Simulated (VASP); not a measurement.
# Sc (Fm-3m) in VASP: density of states with PBE

Aim: the density of states of Sc with PBE.

Program: VASP 6.6.1. These are calculated values, not measurements. Logs are shortened: lines on timing, memory, paths and dates and some standing lists are left out, and cuts for length are marked.

## (1) The cell of the first run

It takes space group Fm-3m (No. 225, cubic). Conventional cell: a = 4.619 Å, b = 4.619 Å, c = 4.619 Å, α = 90.00°, β = 90.00°, γ = 90.00°. Sc (site symmetry m-3m) has 12 Sc at 3.27 Å within 4.3 Å.

## (2) Density of states, PBE

Contents of POSCAR:

```
Sc
1.0
    0.0000000000      2.3093689987      2.3093689987
    2.3093689987      0.0000000000      2.3093689987
    2.3093689987      2.3093689987      0.0000000000
Sc
1
Direct
    0.0000000000      0.0000000000      0.0000000000
```

Contents of INCAR.step1:

```
ALGO = Normal ; EDIFF = 1E-6
ENCUT = 520 ; GGA = PE
ISIF = 2 ; ISMEAR = -1
LASPH = True ; LCHARG = True
LMAXMIX = 4 ; LREAL = False
LWAVE = False ; NBANDS = 12
NELM = 80 ; PREC = Accurate
SIGMA = 0.03
```

Contents of KPOINTS.step1:

```
k-points
0
Gamma
  13 13 13
```

Contents of INCAR.step2:

```
ALGO = Normal ; EDIFF = 1E-6
ENCUT = 520 ; GGA = PE
ICHARG = 11 ; ISIF = 2
ISMEAR = -5 ; LASPH = True
LCHARG = False ; LMAXMIX = 4
LORBIT = 10 ; LREAL = False
LWAVE = False ; NEDOS = 1001
NELM = 80 ; PREC = Accurate
SIGMA = 0.03
```

Contents of KPOINTS.step2:

```
k-points
0
Gamma
  20 20 20
```

Potentials or basis: VASP PAW PBE potentials, release 64 (Sc_sv).

Started as:

```bash
cat potpaw_PBE.64/Sc_sv/POTCAR > POTCAR
cp INCAR.step1 INCAR
cp KPOINTS.step1 KPOINTS
mpirun -np 1 vasp_std > vasp.out
cp INCAR.step2 INCAR
cp KPOINTS.step2 KPOINTS
mpirun -np 1 vasp_std > vasp.out
```

OUTCAR:

```text
EDIFF = 1E-6
   ENCUT = 520
   GGA = PE
   ICHARG = 11
   ISIF = 2
   ISMEAR = -5
   LASPH = True
   LORBIT = 10
   LREAL = False
   NELM = 80
   PREC = Accurate

 ion  position               nearest neighbor table
   1  0.000  0.000  0.000-

  LATTYP: Found a face centered cubic cell.
 ALAT       =     4.6187379974

  Lattice vectors:

 A1 = (   0.0000000000,   2.3093689987,   2.3093689987)
 A2 = (   2.3093689987,   0.0000000000,   2.3093689987)
 A3 = (   2.3093689987,   2.3093689987,   0.0000000000)

Analysis of symmetry for initial positions (statically):
=====================================================================
 Subroutine PRICEL returns:
 Original cell was already a primitive cell.

 Routine SETGRP: Setting up the symmetry group for a
 face centered cubic supercell.

 Subroutine GETGRP returns: Found 48 space group operations
 (whereof 48 operations were pure point group operations)
 out of a pool of 48 trial point group operations.

The static configuration has the point symmetry O_h .

Analysis of symmetry for dynamics (positions and initial velocities):
=====================================================================
 Subroutine PRICEL returns:
 Original cell was already a primitive cell.

 Routine SETGRP: Setting up the symmetry group for a
 face centered cubic supercell.

 Subroutine GETGRP returns: Found 48 space group operations
 (whereof 48 operations were pure point group operations)
 out of a pool of 48 trial point group operations.

The dynamic configuration has the point symmetry O_h .

 Subroutine INISYM returns: Found 48 space group operations
 (whereof 48 operations are pure point group operations),
 and found     1 'primitive' translations

----------------------------------------------------------------------------------------

                                     Primitive cell

  volume of cell :      24.6326

  direct lattice vectors                    reciprocal lattice vectors
     0.000000000  2.309368999  2.309368999    -0.216509358  0.216509358  0.216509358
     2.309368999  0.000000000  2.309368999     0.216509358 -0.216509358  0.216509358
     2.309368999  2.309368999  0.000000000     0.216509358  0.216509358 -0.216509358

  length of vectors
     3.265940958  3.265940958  3.265940958     0.375005209  0.375005209  0.375005209

  position of ions in fractional coordinates (direct lattice)
     0.000000000  0.000000000  0.000000000

  ion indices of the primitive-cell ions
   primitive index   ion index
                 1           1

----------------------------------------------------------------------------------------

 KPOINTS: k-points

Automatic generation of k-mesh.
 Grid dimensions read from file:
 generate k-points for:   20   20   20

 Generating k-lattice:

  Cartesian coordinates                     Fractional coordinates (reciprocal lattice)
    -0.010825468  0.010825468  0.010825468     0.050000000  0.000000000  0.000000000
     0.010825468 -0.010825468  0.010825468     0.000000000  0.050000000  0.000000000
     0.010825468  0.010825468 -0.010825468     0.000000000  0.000000000  0.050000000

  Length of vectors
     0.018750260  0.018750260  0.018750260

  Shift w.r.t. Gamma in fractional coordinates (k-lattice)
     0.000000000  0.000000000  0.000000000

 TETIRR: Found   1093 inequivalent tetrahedra from    48000

 Subroutine IBZKPT returns following result:
 ===========================================

 Found    256 irreducible k-points:

 Following reciprocal coordinates:
            Coordinates               Weight
  0.000000  0.000000  0.000000      1.000000
  0.050000  0.000000  0.000000      8.000000
  0.100000  0.000000  0.000000      8.000000
  0.150000  0.000000  0.000000      8.000000
  0.200000  0.000000  0.000000      8.000000
  0.250000  0.000000  0.000000      8.000000
[... 16 lines left out ...]
 -0.400000  0.050000  0.000000     24.000000
 -0.350000  0.050000  0.000000     24.000000
 [... further k-points ...]
   k-points           NKPTS =    256   k-points in BZ     NKDIM =    256   number of bands    NBANDS=      9
   number of dos      NEDOS =   1001   number of ions     NIONS =      1
   total plane-waves  NPLWV =  13824
   dimension x,y,z NGX =    24 NGY =   24 NGZ =   24
   dimension x,y,z NGXF=    48 NGYF=   48 NGZF=   48
   ions per type =               1
   NGX,Y,Z   is equivalent  to a cutoff of  12.22, 12.22, 12.22 a.u.
   NGXF,Y,Z  is equivalent  to a cutoff of  24.43, 24.43, 24.43 a.u.
 SYSTEM =  unknown system
   PREC   = accura    normal or accurate (medium, high low for compatibility)
   ISTART =      0    job   : 0-new  1-cont  2-samecut
   ICHARG =     11    charge: 1-file 2-atom 10-const
   ISPIN  =      1    spin polarized calculation?
   LNONCOLLINEAR =      F non collinear calculations
   LSORBIT =      F    spin-orbit coupling
   LASPH  =      T    aspherical Exc in radial PAW
   ENCUT  =  520.0 eV  38.22 Ry    6.18 a.u.   6.07  6.07  6.07*2*pi/ulx,y,z
   NELM   =     80;   NELMIN=  2; NELMDL=  0     # of ELM steps
   EDIFF  = 0.1E-05   stopping-criterion for ELM
   LREAL  =      F    real-space projection
   EDIFFG = 0.1E-04   stopping-criterion for IOM
   NSW    =      0    number of steps for IOM
   IBRION =     -1    ionic relax: 0-MD 1-quasi-New 2-CG
   NFREE  =      0    steps in history (QN), initial steepest desc. (CG)
   ISIF   =      2    stress and relaxation
   ISYM   =      2    0-nonsym 1-usesym 2-fastsym
   POTIM  = 0.5000    time-step for ionic-motion
   TEBEG  =    0.0;   TEEND  =   0.0 temperature during run
   PSTRESS=    0.0 pullay stress
   NELECT =      11.0000    total number of electrons
   NUPDOWN=      -1.0000    fix difference up-down
   EMIN   =  10.00;   EMAX   =-10.00  energy-range for DOS
   EFERMI =   0.00;   METHOD = LEGACY
   ISMEAR =    -5;   SIGMA  =   0.03  broadening in eV -4-tet -1-fermi 0-gaus
   EFERMI_NEDOS =   21; number of points for ismear=-14 and -15
   IALGO  =     38    algorithm
   IMIX   =      4    mixing-type and parameters
     AMIX     =   0.40;   BMIX     =  1.00
     AMIX_MAG =   1.60;   BMIX_MAG =  1.00
  volume/ion in A,a.u.               =      24.63       166.23
  Fermi-wavevector in a.u.,A,eV,Ry     =   1.251322  2.364656 21.304092  1.565807
  Thomas-Fermi vector in A             =   2.385275
   LORBIT       =     10    0 simple, 1 ext, 2 COOP (PROOUT), +10 PAW based schemes
   GGA     = PE    functional components
   LHFCALC =     F    Hartree Fock is set to
   AEXX    =    0.0000 exact exchange contribution
   IVDW    =     0    specifies the selected vdW correction
   LEPSILON=     F    determine dielectric tensor
   LRPA    =     F    only Hartree local field effects (RPA)
 non-spin polarized calculation
 Fermi weights with tetrahedron method with Bloechl corrections
  energy-cutoff  :      520.00
  volume of cell :       24.63
 maximum number of plane-waves:       684

 number of electron      10.9999999 magnetization

 Free energy of the ion-electron system (eV)
  ---------------------------------------------------
  ext. energy  EPLUGINS =         0.00000000
  ---------------------------------------------------
  free energy    TOTEN  =        -6.20083965 eV

  energy without entropy =       -6.20083965  energy(sigma->0) =       -6.20083965

 E-fermi :   3.7399     XC(G=0):  -9.8777

 val. band max:        3.7485902292   @ k =  -0.3500   0.4000   0.2000
 cond. band min:       3.7435663694   @ k =  -0.4000   0.1500   0.0000
 fundamental gap:     -0.0050238598
 Fermi energy:         3.7398994914

 k-point     1 :       0.0000    0.0000    0.0000
  band No.  band energies     occupation
      1     -45.6909      2.00000
      2     -24.1073      2.00000
      3     -24.1073      2.00000
      4     -24.1073      2.00000
      5      -1.4478      2.00000
      6       5.3254      0.00000
      7       5.3254      0.00000
      8       5.3254      0.00000
      9       6.7024      0.00000

 k-point     2 :       0.0500    0.0000    0.0000
  band No.  band energies     occupation
      1     -45.6895      2.00000
      2     -24.1173      2.00000
      3     -24.1086      2.00000
      4     -24.1086      2.00000
      5      -1.3841      2.00000
      6       5.2774      0.00000
      7       5.3495      0.00000
      8       5.3495      0.00000
      9       6.6852      0.00000

 k-point     3 :       0.1000    0.0000    0.0000
  band No.  band energies     occupation
      1     -45.6853      2.00000
      2     -24.1462      2.00000
      3     -24.1123      2.00000
      4     -24.1123      2.00000
      5      -1.1959      2.00000
      6       5.1427      0.00000
      7       5.4142      0.00000
      8       5.4142      0.00000
      9       6.6433      0.00000

 k-point     4 :       0.1500    0.0000    0.0000
  band No.  band energies     occupation
      1     -45.6788      2.00000
      2     -24.1908      2.00000
      3     -24.1181      2.00000
      4     -24.1181      2.00000
      5      -0.8910      2.00000
      6       4.9449      0.00000
      7       5.4939      0.00000
      8       5.4939      0.00000
      9       6.6084      0.00000
[... 205 lines left out ...]
 k-point    22 :      -0.4500    0.0500    0.0000
  band No.  band energies     occupation
      1     -45.6316      2.00000
      2     -24.4947      2.00000
      3     -24.1666      2.00000
      4     -24.1593      2.00000
      5       1.9791      2.00000
      6       3.9328      0.00000
      7       5.1837      0.00000
      8       5.2608      0.00000
      9       7.5342      0.00000

 k-point    23 :      -0.4000    0.0500    0.0000
  band No.  band energies     occupation
      1     -45.6350      2.00000
      2     -24.4736      2.00000
      3     -24.1653      2.00000
      4     -24.1548      2.00000
      5       1.7199      2.00000
      6       3.9666      0.00000
      7       5.2225      0.00000
      8       5.3006      0.00000
      9       7.5733      0.00000

 k-point    24 :      -0.3500    0.0500    0.0000
  band No.  band energies     occupation
      1     -45.6408      2.00000
      2     -24.4364      2.00000
      3     -24.1613      2.00000
      4     -24.1484      2.00000
      5       1.2907      2.00000
      6       4.0521      0.00000
      7       5.2926      0.00000
      8       5.3735      0.00000
      9       7.2144      0.00000

 [... further k-points ...]
[... 5 lines left out ...]
  --------------------------------------------------------------------------------------
  -------------------------------------------------------------------------------------
  Total        0.0135556      0.0135556      0.0135556      0.0000000      0.0000000     -0.0000000
  in kB        0.8816957      0.8816957      0.8816957      0.0000000      0.0000000     -0.0000000
  external PRESSURE =       0.8816957 kB  Pullay stress =       0.0000000 kB

 VOLUME and BASIS-vectors are now :
 -----------------------------------------------------------------------------
  energy-cutoff  :      520.00
  volume of cell :       24.63
      direct lattice vectors                 reciprocal lattice vectors
     0.000000000  2.309368999  2.309368999    -0.216509358  0.216509358  0.216509358
     2.309368999  0.000000000  2.309368999     0.216509358 -0.216509358  0.216509358
     2.309368999  2.309368999  0.000000000     0.216509358  0.216509358 -0.216509358

 POSITION                                       TOTAL-FORCE (eV/Angst)
 -----------------------------------------------------------------------------------
      0.00000      0.00000      0.00000         0.000000      0.000000     -0.000000
 -----------------------------------------------------------------------------------
    total drift:                               -0.000000     -0.000000      0.000000

  FREE ENERGIE OF THE ION-ELECTRON SYSTEM (eV)
  ---------------------------------------------------
  free  energy   TOTEN  =        -6.2008396462 eV

  energy  without entropy=       -6.2008396462  energy(sigma->0) =       -6.20083965

 total charge

# of ion       s       p       d       tot
------------------------------------------
    1        2.276   6.097   1.016   9.389
```

It took 20 s on 1 thread of Intel Xeon 6975P-C (Granite Rapids), shared host; peak memory 0.18 GiB.

What came out:

```
Valence electrons inside the program's atomic spheres : Sc 9.39
```

Levels at points of the mesh, in eV from the Fermi level:
```
           k point  band 3  band 4  band 5  band 6  band 7  band 8
(0.00, 0.00, 0.00)  -27.85  -27.85   -5.19    1.59    1.59    1.59
(0.50, 0.00, 0.00)  -27.90  -27.90   -1.76    0.23    1.48    1.48
(0.50, 0.50, 0.00)  -27.99  -27.99   -1.52   -0.62    1.92    3.85
```

Caveat: tetrahedron occupations give inexact forces and stress in metals.
